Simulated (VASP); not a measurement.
A run of VASP 6.6.1 is set up as follows.

INCAR

```
SYSTEM = CdSe
PREC = Accurate ; ENCUT = 500
EDIFF = 1E-6 ; ISMEAR = 0
SIGMA = 0.01 ; LREAL = .False.
LASPH = .True. ; NELM = 120
ALGO = Normal ; ISIF = 2
LWAVE = .False. ; LCHARG = .False.
GGA = PE ; NBANDS = 26
GGA_COMPAT = .False.
```

Contents of KPOINTS:

```
Automatic mesh
0
Gamma
  6 6 4
  0 0 0
```

Contents of POSCAR:

```
CdSe
1.0
    4.4388044965      0.0000000000      0.0000000000
   -2.2194022482      3.8441182447      0.0000000000
    0.0000000000      0.0000000000      7.2466064105
Cd Se
2 2
Direct
    0.3333333333      0.6666666667      0.0000000000
    0.6666666667      0.3333333333      0.5000000000
    0.3333333333      0.6666666667      0.3850000000
    0.6666666667      0.3333333333      0.8850000000
```

Potentials or basis: VASP PAW PBE potentials, release 64 (Cd, Se).

Run with:

```console
$ cat potpaw_PBE.64/Cd/POTCAR potpaw_PBE.64/Se/POTCAR > POTCAR
$ mpirun -np 1 vasp_std > vasp.out
```

**Question.** Predict the largest force.

**Answer.** 0.203 eV/Å.

**Question.** Predict the band gap on the k mesh.

**Answer.** 0.48 eV.

**Question.** What does it give for the pressure?

**Answer.** -1.3 GPa.

Stress tensor (GPa, compression positive):
```
-0.91  0.00  0.00
 0.00 -0.91  0.00
 0.00  0.00 -1.99
```

Caveat: semilocal functionals underestimate gaps, and a narrow one can read as zero.

Run time: the PBE single point behind this (4 atoms in its input) needed 46 s (wall time) on one MPI rank of Intel Xeon (Emerald Rapids). The host was shared, so the time is rough.
